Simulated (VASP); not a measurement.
Here is a VASP 6.6.1 calculation.

File INCAR:

```
SYSTEM = TePb
PREC = Accurate
ENCUT = 500
EDIFF = 1E-6
ISMEAR = 0
SIGMA = 0.01
LREAL = .FALSE.
LASPH = .TRUE.
NELM = 120
ALGO = Normal
ISIF = 2
LWAVE = .FALSE.
LCHARG = .FALSE.
GGA = PE
NBANDS = 17
GGA_COMPAT = .FALSE.
```

Contents of KPOINTS:

```
Automatic mesh
0
G
  6 6 6
  0 0 0
```

POSCAR

```
TePb
1.0
    0.0000000000      3.2849548141      3.2849548141
    3.2849548141      0.0000000000      3.2849548141
    3.2849548141      3.2849548141      0.0000000000
Pb Te
1 1
Direct
    0.0000000000      0.0000000000      0.0000000000
    0.5000000000      0.5000000000      0.5000000000
```

Potentials or basis: VASP PAW PBE potentials, release 64 (Pb_d, Te).

Launch:

```console
$ cat potpaw_PBE.64/Pb_d/POTCAR potpaw_PBE.64/Te/POTCAR > POTCAR
$ mpirun -np 1 vasp_std > vasp.out
```

Q: What does it give for the band gap on the k mesh?

A: 0.83 eV.

Q: Estimate the pressure.

A: -0.1 GPa.

Caveat: spin-orbit coupling is left out, which moves the levels of the heavy elements. A k mesh can miss the band edges.

Time and hardware: the PBE single point behind this (2 atoms in its input) needed 35 s of wall time on one MPI rank of Intel Xeon 8481C. The host was shared with other jobs.
